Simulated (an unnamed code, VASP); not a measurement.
## One calculation of Al2P3, two programs

File INCAR:

```
ALGO = Normal
EDIFF = 1E-6
EDIFFG = -0.04
ENCUT = 600
GGA = PE
IBRION = 2
ISIF = 3
ISMEAR = 0
LASPH = T
LCHARG = F
LREAL = F
LWAVE = F
NELM = 80
NSW = 90
PREC = Accurate
SIGMA = 0.1
```

The input KPOINTS:

```
k-points
0
Gamma
  6 6 4
```

The input POSCAR:

```
Al2P3
1.0
    4.2759448200      0.0000000000      0.0000000000
   -2.1379724100      3.7030768400      0.0000000000
    0.0000000000      0.0000000000      3.8685851000
Al P
2 3
Direct
    0.0000000000      0.0000000000      0.5000000000
    0.0000000000      0.0000000000      0.0000000000
    0.5000000000      0.0000000000      0.0000000000
    0.0000000000      0.5000000000      0.0000000000
    0.5000000000      0.5000000000      0.0000000000
```

Input for the unnamed code:

```yaml
crystal:
  lattice:
    - [4.27594482, 0.0, 0.0]
    - [-2.13797241, 3.70307684, 0.0]
    - [0.0, 0.0, 3.8685851]
  atoms:
    - { symbol: Al, position: [0.0, 0.0, 0.5] }
    - { symbol: Al, position: [0.0, 0.0, 0.0] }
    - { symbol: P, position: [0.5, 0.0, 0.0] }
    - { symbol: P, position: [0.0, 0.5, 0.0] }
    - { symbol: P, position: [0.5, 0.5, 0.0] }
basis:
  ecutwfc: 420
kpoints:
  mp_grid: { grid: [6, 6, 4] }
hamiltonian:
  xc: pbe
scf:
  occupations: { method: gaussian, width: 0.1 }
  lower_state_search: "off"
output:
  forces: true
  stress: true
  eigenvalues: true
relax:
  adjacent_minimum: "off"
  f_tol: 0.04
  max_steps: 70
  cell: { stress_tol: 0.4 }
```

Alike in both runs: task relaxation of cell and atoms; functional PBE; k mesh 6 × 6 × 4; occupations gaussian, width 0.1 eV; no spin polarisation.

|  | VASP | unnamed code |
| --- | --- | --- |
| version | VASP 6.6.1 | unnamed code |
| potentials or method | VASP PAW PBE potentials, release 64 (Al, P), cutoff 600 eV | scalar-relativistic, plane waves, PAW |
| valence electrons in the cell | 21 | 21 |

The unnamed code gave:

| Item | Value |
| --- | --- |
| gap on the k mesh at the Fermi level, each at its own relaxed structure (eV) | none |
| relaxed volume (Å³/atom) | 23.06 |
| relaxed cell length with the largest relative difference (Å) | 5.150 |

Which values does VASP return?

gap on the k mesh at the Fermi level, each at its own relaxed structure (eV): none; relaxed volume (Å³/atom): 23.06; relaxed cell length with the largest relative difference (Å): 5.146.

A gap of «none» marks a metal or a gap that the smearing closes.

The k mesh is coarse, so the values compare programs but aren't converged. Noted on VASP's run: the volume moved by over 15 %.

Time and hardware:

- unnamed code: 10 s of wall time on 1 thread of an AMD EPYC 9R45 (Zen 5), started by `dft run input.yaml --threads 1 --pin off --max-ram 2560MiB --backend cpu --events-out ev --progress --plain --runs-dir out`.

Each run was timed once on a shared host, so it is rough. The unnamed code's time covers its whole relaxation, of 11 steps. The unnamed code was a development build.
